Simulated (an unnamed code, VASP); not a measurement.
# One calculation of In3B2H3, two programs

```
CELL_PARAMETERS angstrom
4.88344 0.00000 0.00000
0.00000 4.88344 0.00000
0.00000 0.00000 4.88344
ATOMIC_POSITIONS crystal
In 0.00000 0.50000 0.50000
In 0.50000 0.00000 0.50000
In 0.50000 0.50000 0.00000
B 0.00000 0.00000 0.00000
B 0.50000 0.50000 0.50000
H 0.50000 0.00000 0.00000
H 0.00000 0.50000 0.00000
H 0.00000 0.00000 0.50000
```

Alike in both runs: task relaxation of cell and atoms; functional PBE; k mesh 3 × 3 × 3; occupations gaussian, width 0.15 eV; no spin polarisation.

|  | VASP | unnamed code |
| --- | --- | --- |
| version | VASP 6.6.1 | unnamed code |
| potentials or method | VASP PAW PBE potentials, release 64 (In_d, B, H) | scalar-relativistic, plane waves, PAW |
| plane-wave cutoff (eV) | 500 | 420 |
| valence electrons in the cell | 48 | 48 |

```csv
,VASP,unnamed code,unnamed code less VASP
"gap on the k mesh at the Fermi level, each at its own relaxed structure (eV)",none,none,-
relaxed volume (Å³/atom),13.61,13.67,+0.052
relaxed length of the cell vector where the two differ most in proportion (Å),4.776,4.782,+0.0061
```

A gap of «none» marks a metal or a gap that the smearing closes.

The k mesh is coarse, so the values compare programs but aren't converged.

Time and hardware:

|  | VASP | unnamed code |
| --- | --- | --- |
| wall time | not given | 9 s |
| run on | 1 core | 1 thread |
| processor | Intel Xeon 8259CL | Intel Xeon at 2.7 GHz |
| launch command | `mpirun -np 1 vasp_std > vasp.out` | `dft run input.yaml --threads 1 --pin off --max-ram 2560MiB --backend cpu --events-out ev --progress --plain --runs-dir out` |

Each time is that of a single run on a shared host, so it is rough. The unnamed code's time covers its whole relaxation, of 4 steps. The unnamed code was a development build.
